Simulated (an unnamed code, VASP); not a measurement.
# Ru2S3 in VASP and in the unnamed code

```xyz
5
Lattice="3.5866 0.0000 0.0000 -1.7933 3.1061 0.0000 0.0000 0.0000 7.7000" Properties=species:S:1:pos:R:3 pbc="T T T"
Ru    0.0000    0.0000    2.4560
Ru    0.0000    0.0000    5.2440
S     1.7933    1.0354    1.4171
S     1.7933    1.0354    6.2829
S     0.0000    2.0707    3.8500
```

Alike in both runs: task relaxation of cell and atoms; functional PBE; k mesh 12 × 12 × 4; occupations gaussian, width 0.1 eV; no spin polarisation.

```csv
,VASP,unnamed code
version,VASP 6.6.1,unnamed code
potentials or method,"VASP PAW PBE potentials, release 64 (Ru_pv, S)","scalar-relativistic, plane waves, PAW"
plane-wave cutoff (eV),600,420
valence electrons in the cell,46,50
```

VASP gave:

| Property | Result |
| --- | --- |
| gap on the k mesh at the Fermi level, each at its own relaxed structure (eV) | none |
| relaxed volume (Å³/atom) | 16.36 |
| relaxed length of the cell vector where the two differ most in proportion (Å) | 7.446 |

Question: Estimate the unnamed code's values.

Answer: gap on the k mesh at the Fermi level, each at its own relaxed structure (eV): none; relaxed volume (Å³/atom): 16.36; relaxed length of the cell vector where the two differ most in proportion (Å): 7.437.

A gap of «none» marks a metal or a gap that the smearing closes. VASP's potentials hold 46 valence electrons a cell and the unnamed code's 50, so a difference there can come from the potentials and not from the codes.

How long it took:

- unnamed code: 140 s of wall time on 1 thread of an Arm Neoverse V1, started by `dft run input.yaml --threads 1 --pin off --max-ram 2560MiB --backend cpu --events-out ev --progress --plain --runs-dir out`.

Each time is that of a single run on a host shared with other jobs, which can slow it. The unnamed code's time covers its whole relaxation, of 9 steps. The unnamed code was a development build. These times show the scale of the cost.
